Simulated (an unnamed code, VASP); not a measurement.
# Ga: VASP beside the unnamed code

INCAR

```
SYSTEM = Ga
PREC = Accurate
ENCUT = 500
EDIFF = 1E-6
ISMEAR = -1
SIGMA = 0.1
LREAL = .FALSE.
LASPH = .TRUE.
NELM = 120
ALGO = Normal
ISIF = 2
LWAVE = .FALSE.
LCHARG = .FALSE.
NBANDS = 20
GGA_COMPAT = .FALSE.
```

The input KPOINTS:

```
Automatic mesh
0
G
  14 14 11
  0 0 0
```

File POSCAR:

```
Ga
1.0
    1.3912633043     -3.9735441691     -0.0417982965
    1.3912633043      3.9735441691     -0.0417982965
   -0.2187919570      0.0000000000      3.3931133950
Ga
2
Direct
    0.8660623420      0.1339376580      0.2500000000
    0.1339376580      0.8660623420      0.7500000000
```

Input for the unnamed code:

```yaml
crystal:
  lattice:
    - [1.3912633043, -3.9735441691, -0.0417982965]
    - [1.3912633043, 3.9735441691, -0.0417982965]
    - [-0.218791957, 0.0, 3.393113395]
  atoms:
    - { symbol: Ga, position: [0.866062342, 0.133937658, 0.25] }
    - { symbol: Ga, position: [0.133937658, 0.866062342, 0.75] }
hamiltonian:
  xc: lda
  pseudopotentials:
    kind: paw
    paw:
      Ga: "pseudopotentials/Ga.paw"
basis:
  ecutwfc: 420
  fft_grid_basis: typed
kpoints:
  mp_grid: { grid: [14, 14, 11], shift: [0, 0, 0] }
magnetization:
  spin_polarized: false
scf:
  occupations: { method: fermi_dirac, width: 0.1 }
  lower_state_search: "off"
output:
  stress: true
  write_density: true
  write_potential: true
  elf: true
  volumetric_format: npy
```

Alike in both runs: task single point; functional LDA; k mesh 14 × 14 × 11; occupations fermi-dirac, width 0.1 eV; no spin polarisation.

|  | VASP | unnamed code |
| --- | --- | --- |
| version | VASP 6.6.1 | unnamed code |
| potentials or method | VASP PAW LDA potentials, release 64 (Ga_d) | plane waves (420 eV) with PAW, scalar-relativistic |
| plane-wave cutoff (eV) | 500 | 420 |
| valence electrons in the cell | 26 | 26 |

The unnamed code gave:

* pressure (GPa): -4.2
* traceless stress, the component that is largest in VASP (GPa): -0.25

Q: Which values does VASP return?

A: Pressure (GPa): -4.1; traceless stress, the component that is largest in VASP (GPa): -0.29.

The unnamed code warns that its potentials were made for another functional, while VASP's fit it. LDA's correlation is that of Perdew and Zunger in VASP and of Perdew and Wang (1992) in the unnamed code.
